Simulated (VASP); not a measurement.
# Ta2SiO3 (P-3m1) in VASP: relaxation of cell and atoms with PBE

Aim: the relaxation of cell and atoms of Ta2SiO3 with PBE.

All numbers are computed with VASP 6.6.1; they aren't measurements. Logs are shortened: lines on timing, memory, paths and dates and some standing lists are left out, and cuts for length are marked.

### Step 1. The cell of the first run

The structure is trigonal, space group P-3m1 (No. 164). Conventional cell: a = 3.246 Å, b = 3.246 Å, c = 7.754 Å, α = 90.00°, β = 90.00°, γ = 120.00°. Ta (site symmetry 3m) has 6 O at 2.19 to 2.32 Å within 2.9 Å. Si (site symmetry -3m) has 6 O at 2.33 Å and 6 Ta at 3.14 Å and 6 Si at 3.25 Å within 3.3 Å. O (site symmetry -3m) has 6 Ta at 2.32 Å and 12 O at 3.12 to 3.25 Å within 3.3 Å. Within 2.9 Å of O (site symmetry 3m) lie 3 Ta at 2.19 Å and 3 Si at 2.33 Å.

The cell was generated, and may not be a known phase.

### Step 2. Relaxation of cell and atoms, PBE

The input, INCAR:

```
SYSTEM = Ta2SiO3
ALGO = Normal
EDIFF = 1E-7
EDIFFG = -0.08
ENCUT = 600
GGA = PE
GGA_COMPAT = .False.
IBRION = 2
ISIF = 3
ISMEAR = 0
LASPH = .True.
LCHARG = .False.
LREAL = .False.
LWAVE = .False.
NELM = 120
NELMIN = 4
NSW = 36
PREC = Accurate
SIGMA = 0.15
```

The input, KPOINTS:

```
k-points
0
Gamma
  4 4 2
  0 0 0
```

The input, POSCAR:

```
Ta2SiO3
1.0
    3.2463897700      0.0000000000      0.0000000000
   -1.6231948800      2.8114560100      0.0000000000
    0.0000000000      0.0000000000      7.7535072500
Ta Si O
2 1 3
Direct
    0.3333333300      0.6666666700      0.6755830000
    0.6666666700      0.3333333300      0.3244170000
    0.0000000000      0.0000000000      0.0000000000
    0.0000000000      0.0000000000      0.5000000000
    0.3333333300      0.6666666700      0.1780850000
    0.6666666700      0.3333333300      0.8219150000
```

Potentials or basis: VASP PAW PBE potentials, release 64 (Ta_pv, Si, O).

Run with:

```console
$ cat potpaw_PBE.64/Ta_pv/POTCAR potpaw_PBE.64/Si/POTCAR potpaw_PBE.64/O/POTCAR > POTCAR
$ mpirun -np 1 vasp_std > vasp.out
```

OUTCAR:

```text
SYSTEM = Ta2SiO3
   EDIFF = 1E-7
   EDIFFG = -0.08
   ENCUT = 600
   GGA = PE
   IBRION = 2
   ISIF = 3
   ISMEAR = 0
   LASPH = .True.
   LREAL = .False.
   NELM = 120
   NELMIN = 4
   NSW = 36
   PREC = Accurate

 ion  position               nearest neighbor table
   1  0.333  0.667  0.676-   6 2.19   6 2.19   6 2.19   4 2.32   4 2.32   4 2.32   3 3.14   3 3.14
                             3 3.14   2 3.31   2 3.31   2 3.31
   2  0.667  0.333  0.324-   5 2.19   5 2.19   5 2.19   4 2.32   4 2.32   4 2.32   3 3.14   3 3.14
                             3 3.14   1 3.31   1 3.31   1 3.31
   3  0.000  0.000  0.000-   5 2.33   6 2.33   5 2.33   6 2.33   6 2.33   5 2.33   1 3.14   2 3.14
                             1 3.14   2 3.14   1 3.14   2 3.14
   4  0.000  0.000  0.500-   1 2.32   2 2.32   1 2.32   2 2.32   2 2.32   1 2.32
   5  0.333  0.667  0.178-   2 2.19   2 2.19   2 2.19   3 2.33   3 2.33   3 2.33
   6  0.667  0.333  0.822-   1 2.19   1 2.19   1 2.19   3 2.33   3 2.33   3 2.33

  LATTYP: Found a hexagonal cell.
 ALAT       =     3.2463897700
 C/A-ratio  =     2.3883476105

  Lattice vectors:

 A1 = (   3.2463897700,   0.0000000000,   0.0000000000)
 A2 = (  -1.6231948800,   2.8114560100,   0.0000000000)
 A3 = (   0.0000000000,   0.0000000000,   7.7535072500)

Analysis of symmetry for initial positions (statically):
=====================================================================
 Subroutine PRICEL returns:
 Original cell was already a primitive cell.

 Routine SETGRP: Setting up the symmetry group for a
 hexagonal supercell.

 Subroutine GETGRP returns: Found 12 space group operations
 (whereof 12 operations were pure point group operations)
 out of a pool of 24 trial point group operations.

The static configuration has the point symmetry D_3d.

Analysis of symmetry for dynamics (positions and initial velocities):
=====================================================================
 Subroutine PRICEL returns:
 Original cell was already a primitive cell.

 Routine SETGRP: Setting up the symmetry group for a
 hexagonal supercell.

 Subroutine GETGRP returns: Found 12 space group operations
 (whereof 12 operations were pure point group operations)
 out of a pool of 24 trial point group operations.

The dynamic configuration has the point symmetry D_3d.

 Subroutine INISYM returns: Found 12 space group operations
 (whereof 12 operations are pure point group operations),
 and found     1 'primitive' translations

----------------------------------------------------------------------------------------

                                     Primitive cell

  volume of cell :      70.7669

  direct lattice vectors                    reciprocal lattice vectors
     3.246389770  0.000000000  0.000000000     0.308034485  0.177843792  0.000000000
    -1.623194880  2.811456010  0.000000000     0.000000000  0.355687586  0.000000000
     0.000000000  0.000000000  7.753507250     0.000000000  0.000000000  0.128973891

  length of vectors
     3.246389770  3.246389766  7.753507250     0.355687585  0.355687586  0.128973891

  position of ions in fractional coordinates (direct lattice)
     0.333333330  0.666666670  0.675583000
     0.666666670  0.333333330  0.324417000
     0.000000000  0.000000000  0.000000000
     0.000000000  0.000000000  0.500000000
     0.333333330  0.666666670  0.178085000
     0.666666670  0.333333330  0.821915000

  ion indices of the primitive-cell ions
   primitive index   ion index
                 1           1
                 2           2
                 3           3
                 4           4
                 5           5
                 6           6

----------------------------------------------------------------------------------------

 KPOINTS: k-points

Automatic generation of k-mesh.
 Grid dimensions read from file:
 generate k-points for:    4    4    2

 Generating k-lattice:

  Cartesian coordinates                     Fractional coordinates (reciprocal lattice)
     0.077008621  0.044460948  0.000000000     0.250000000 -0.000000000  0.000000000
     0.000000000  0.088921896  0.000000000     0.000000000  0.250000000  0.000000000
     0.000000000  0.000000000  0.064486946     0.000000000  0.000000000  0.500000000

  Length of vectors
     0.088921896  0.088921896  0.064486946

  Shift w.r.t. Gamma in fractional coordinates (k-lattice)
     0.000000000  0.000000000  0.000000000

 Subroutine IBZKPT returns following result:
 ===========================================

 Found      8 irreducible k-points:

 Following reciprocal coordinates:
            Coordinates               Weight
  0.000000  0.000000  0.000000      1.000000
  0.250000  0.000000  0.000000      6.000000
  0.500000  0.000000  0.000000      3.000000
  0.250000  0.250000  0.000000      6.000000
  0.000000  0.000000  0.500000      1.000000
  0.250000  0.000000  0.500000      6.000000
  0.500000  0.000000  0.500000      3.000000
  0.250000  0.250000  0.500000      6.000000
   k-points           NKPTS =      8   k-points in BZ     NKDIM =      8   number of bands    NBANDS=     26
   number of dos      NEDOS =    301   number of ions     NIONS =      6
   total plane-waves  NPLWV =  50176
   dimension x,y,z NGX =    28 NGY =   28 NGZ =   64
   dimension x,y,z NGXF=    56 NGYF=   56 NGZF=  128
   ions per type =               2   1   3
   NGX,Y,Z   is equivalent  to a cutoff of  14.34, 14.34, 13.72 a.u.
   NGXF,Y,Z  is equivalent  to a cutoff of  28.68, 28.68, 27.44 a.u.
 SYSTEM =  Ta2SiO3
   PREC   = accura    normal or accurate (medium, high low for compatibility)
   ISTART =      0    job   : 0-new  1-cont  2-samecut
   ICHARG =      2    charge: 1-file 2-atom 10-const
   ISPIN  =      1    spin polarized calculation?
   LNONCOLLINEAR =      F non collinear calculations
   LSORBIT =      F    spin-orbit coupling
   LASPH  =      T    aspherical Exc in radial PAW
   ENCUT  =  600.0 eV  44.10 Ry    6.64 a.u.   6.48  6.48 15.49*2*pi/ulx,y,z
   NELM   =    120;   NELMIN=  4; NELMDL= -5     # of ELM steps
   EDIFF  = 0.1E-06   stopping-criterion for ELM
   LREAL  =      F    real-space projection
   EDIFFG = -.8E-01   stopping-criterion for IOM
   NSW    =     36    number of steps for IOM
   IBRION =      2    ionic relax: 0-MD 1-quasi-New 2-CG
   NFREE  =      1    steps in history (QN), initial steepest desc. (CG)
   ISIF   =      3    stress and relaxation
   ISYM   =      2    0-nonsym 1-usesym 2-fastsym
   POTIM  = 0.5000    time-step for ionic-motion
   TEBEG  =    0.0;   TEEND  =   0.0 temperature during run
   PSTRESS=    0.0 pullay stress
   NELECT =      44.0000    total number of electrons
   NUPDOWN=      -1.0000    fix difference up-down
   EMIN   =  10.00;   EMAX   =-10.00  energy-range for DOS
   EFERMI =   0.00;   METHOD = LEGACY
   ISMEAR =     0;   SIGMA  =   0.15  broadening in eV -4-tet -1-fermi 0-gaus
   EFERMI_NEDOS =   21; number of points for ismear=-14 and -15
   IALGO  =     38    algorithm
   IMIX   =      4    mixing-type and parameters
     AMIX     =   0.40;   BMIX     =  1.00
     AMIX_MAG =   1.60;   BMIX_MAG =  1.00
  volume/ion in A,a.u.               =      11.79        79.59
  Fermi-wavevector in a.u.,A,eV,Ry     =   1.397276  2.640470 26.563763  1.952381
  Thomas-Fermi vector in A             =   2.520549
   LORBIT       =      0    0 simple, 1 ext, 2 COOP (PROOUT), +10 PAW based schemes
   GGA     = PE    functional components
   LHFCALC =     F    Hartree Fock is set to
   AEXX    =    0.0000 exact exchange contribution
   IVDW    =     0    specifies the selected vdW correction
   LEPSILON=     F    determine dielectric tensor
   LRPA    =     F    only Hartree local field effects (RPA)
 conjugate gradient relaxation of ions
 non-spin polarized calculation
 Gauss-broadening in eV      SIGMA  =   0.15
  energy-cutoff  :      600.00
  volume of cell :       70.77
 maximum number of plane-waves:      2394
 NGX is ok and might be reduce to    28

--------------------------------------- Ionic step        1  -------------------------------------------

 number of electron      43.9999996 magnetization

 Free energy of the ion-electron system (eV)
  ---------------------------------------------------
  ext. energy  EPLUGINS =         0.00000000
  ---------------------------------------------------
  free energy    TOTEN  =       -48.09928365 eV

  energy without entropy =      -48.04584738  energy(sigma->0) =      -48.07256551

------------------------ aborting loop because EDIFF is reached ----------------------------------------

  FORCE on cell =-STRESS in cart. coord.  units (eV):
  Direction    XX          YY          ZZ          XY          YZ          ZX
  --------------------------------------------------------------------------------------
  -------------------------------------------------------------------------------------
  Total       -0.2669468     -0.2669468     -0.4254040     -0.0000000      0.0000000     -0.0000000
  in kB       -6.0437309     -6.0437309     -9.6312348     -0.0000000      0.0000000     -0.0000000
  external PRESSURE =      -7.2395655 kB  Pullay stress =       0.0000000 kB
[... 101 lines left out ...]
  FREE ENERGIE OF THE ION-ELECTRON SYSTEM (eV)
  ---------------------------------------------------
  free  energy   TOTEN  =       -49.1251678257 eV

  energy  without entropy=      -49.0757681517  energy(sigma->0) =      -49.10046799

[... ionic steps 4 to 20 ...]

--------------------------------------- Ionic step       21  -------------------------------------------

 number of electron      44.0000001 magnetization

------------------------ aborting loop because EDIFF is reached ----------------------------------------

  FORCE on cell =-STRESS in cart. coord.  units (eV):
  Direction    XX          YY          ZZ          XY          YZ          ZX
  --------------------------------------------------------------------------------------
  -------------------------------------------------------------------------------------
  Total        0.7608119      0.7608119      0.2727838      0.0000000      0.0000000      0.0000000
  in kB       17.1601352     17.1601352      6.1526472      0.0000000      0.0000000      0.0000000
  external PRESSURE =      13.4909725 kB  Pullay stress =       0.0000000 kB
[... 65 lines left out ...]
  energy  without entropy=      -52.2312480750  energy(sigma->0) =      -52.23172297

--------------------------------------- Ionic step       23  -------------------------------------------

 number of electron      44.0000000 magnetization

 Free energy of the ion-electron system (eV)
  ---------------------------------------------------
  ext. energy  EPLUGINS =         0.00000000
  ---------------------------------------------------
  free energy    TOTEN  =       -52.23439800 eV

  energy without entropy =      -52.23326242  energy(sigma->0) =      -52.23383021

 E-fermi :   7.3630     XC(G=0): -12.1421

 val. band max:        7.1670029358   @ k =   0.0000   0.0000   0.0000
 cond. band min:       7.6098024143   @ k =   0.5000   0.0000   0.0000
 fundamental gap:      0.4427994785
 Fermi energy:         7.3630013873

 k-point     1 :       0.0000    0.0000    0.0000
  band No.  band energies     occupation
      1     -28.9944      2.00000
      2     -28.9944      2.00000
      3     -28.9615      2.00000
      4     -28.9615      2.00000
      5     -28.9549      2.00000
      6     -28.7514      2.00000
[... 254 lines left out ...]
  FREE ENERGIE OF THE ION-ELECTRON SYSTEM (eV)
  ---------------------------------------------------
  free  energy   TOTEN  =       -52.2343979955 eV

  energy  without entropy=      -52.2332624249  energy(sigma->0) =      -52.23383021

 reached required accuracy - stopping structural energy minimisation
```

Run time: 9.5 min. Hardware: 1 thread of Intel Xeon 8481C, shared host; peak memory 0.24 GiB.

What came out:

```yaml
Free_energy: -52.2344 eV
Relaxed_volume: 11.91 Å³/atom
Relaxed_cell: a = 3.525 Å, b = 3.525 Å, c = 6.641 Å, α = 90.00°, β = 90.00°, γ = 120.00°
Space_group_after_relaxing_to_0.1_Å: P-3m1 (No. 164)
Energy_gained_by_relaxing: 689.2 meV/atom
Ionic_steps: 23
Pressure_after_relaxing: -0.1 GPa
Largest_force_after_relaxing: 0.067 eV/Å
Band_gap_on_the_k_mesh: 0.44 eV (least direct gap 0.88 eV)
```

Forces in eV/Å, atoms in the order of the input:
```
Ta   0.000  0.000  0.049
Ta   0.000  0.000 -0.049
Si   0.000  0.000  0.000
O    0.000  0.000  0.000
O    0.000  0.000  0.067
O    0.000  0.000 -0.067
```

Stress tensor (GPa, compression positive):
```
 0.00  0.00  0.00
 0.00  0.00  0.00
 0.00  0.00 -0.44
```

Step by step:
```csv
step,energy change (eV),largest force (eV/Å),pressure (GPa),volume (Å³)
1,0.0000,1.6360,-0.72,70.77
2,-0.2742,1.8167,3.39,70.22
3,-1.0259,1.8006,18.76,68.61
4,-0.9238,0.9334,57.15,65.44
5,-1.3526,0.7118,37.99,66.98
6,-1.3693,0.7308,38.10,67.01
7,-1.4188,0.7785,38.40,67.08
8,-1.5146,0.7916,38.91,67.23
9,-1.6840,0.7126,39.74,67.51
10,-1.9723,1.1868,39.49,68.09
11,-2.3186,1.8715,32.94,69.24
12,-2.6807,1.7362,25.80,70.39
13,-3.3878,1.0898,7.93,73.89
14,-3.4136,0.8937,-16.04,81.11
15,-3.5972,0.8852,-6.70,77.78
16,-3.5989,0.8838,-5.59,77.44
17,-3.6598,0.8386,-5.38,77.04
18,-3.8250,0.6890,-4.58,75.83
19,-4.0594,0.3248,-2.17,73.38
20,-4.0219,0.5543,6.80,68.32
21,-4.1329,0.1121,1.35,71.03
22,-4.1329,0.1192,1.12,71.17
23,-4.1351,0.0674,-0.15,71.47
```

Final structure:
```cif
data_structure
_symmetry_space_group_name_H-M 'P 1'
_symmetry_Int_Tables_number 1
_cell_length_a 3.5252
_cell_length_b 3.5252
_cell_length_c 6.6408
_cell_angle_alpha 90.000
_cell_angle_beta 90.000
_cell_angle_gamma 120.000
_cell_volume 71.47
loop_
_atom_site_label
_atom_site_type_symbol
_atom_site_fract_x
_atom_site_fract_y
_atom_site_fract_z
_atom_site_occupancy
Ta1 Ta 0.33333 0.66667 0.69737 1
Ta2 Ta 0.66667 0.33333 0.30263 1
Si1 Si 0.00000 0.00000 0.00000 1
O1 O 0.00000 0.00000 0.50000 1
O2 O 0.33333 0.66667 0.31865 1
O3 O 0.66667 0.33333 0.68135 1
```

Caveat: the k points lie up to 0.51 Å⁻¹ apart in the final cell; spin-orbit coupling is left out, which moves the levels of the heavy elements; the relaxation stopped at a loose force limit of 0.08 eV/Å, so its end isn't a converged minimum. A k mesh can miss the band edges.
